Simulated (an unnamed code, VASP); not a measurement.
## B11N12 in VASP and in the unnamed code

```
B N
1.0
    -3.75629    3.61449   -3.48153
     3.75629    3.61449   -3.48153
     0.00000   -1.44580   -6.96306
B N
11 12
Direct
  0.58054 0.91261 0.25462
  0.83790 0.17058 0.49668
  0.50392 0.50457 0.49668
  0.24594 0.24721 0.25462
  0.99856 0.99978 0.99972
  0.75317 0.74864 0.75025
  0.66550 0.33216 0.00131
  0.41559 0.08225 0.75120
  0.91927 0.58594 0.24686
  0.33311 0.66523 0.99972
  0.08197 0.41983 0.75025
  0.34034 0.00701 0.33077
  0.74835 0.08316 0.08445
  0.99990 0.33796 0.33121
  0.67129 0.66657 0.33121
  0.41649 0.41502 0.08445
  0.16621 0.16644 0.83446
  0.89849 0.92737 0.58976
  0.83228 0.49895 0.83505
  0.58199 0.24866 0.58581
  0.08462 0.75129 0.07971
  0.49978 0.83288 0.83446
  0.26070 0.56516 0.58976
```

Change from the starting cell: B vacancy, atoms relaxed.

Alike in both runs: functional PBEsol; k mesh 4 × 4 × 4; occupations gaussian, width 0.05 eV; no spin polarisation.

The unnamed code relaxed the structure, and its values are those at the end. VASP's run is a single point on that final structure, the one shown.

|  | VASP | unnamed code |
| --- | --- | --- |
| version | VASP 6.6.1 | unnamed code |
| potentials or method | VASP PAW PBE potentials, release 64 (B, N) | scalar-relativistic, plane waves, PAW |
| plane-wave cutoff (eV) | 520 | 420 |
| valence electrons in the cell | 93 | 93 |

The unnamed code gave:

| Quantity | Value |
| --- | --- |
| gap on the k mesh at the Fermi level (eV) | none |
| pressure (GPa) | 0.5 |
| rms of the force components (eV/Å) | 0.002 |

Problem. Estimate VASP's values.

Solution. gap on the k mesh at the Fermi level (eV): none; pressure (GPa): 0.7; rms of the force components (eV/Å): 0.006.

VASP's potentials were made for PBE, not for PBEsol. A gap of «none» marks a metal or a gap that the smearing closes. The unnamed code's warnings: stress scf threshold loose.

Time and hardware:

- unnamed code: 100 s of wall time on 4 threads of an Arm Neoverse V1, started by `dft run input.yaml --threads 4 --pin off --max-ram 9216MiB --backend cpu --events-out ev --progress --plain --runs-dir out`.

Each time is that of a single run on a host shared with other jobs, which can slow it. The unnamed code's time covers its whole relaxation, of 7 steps. The unnamed code was a development build. These times show the scale of the cost.
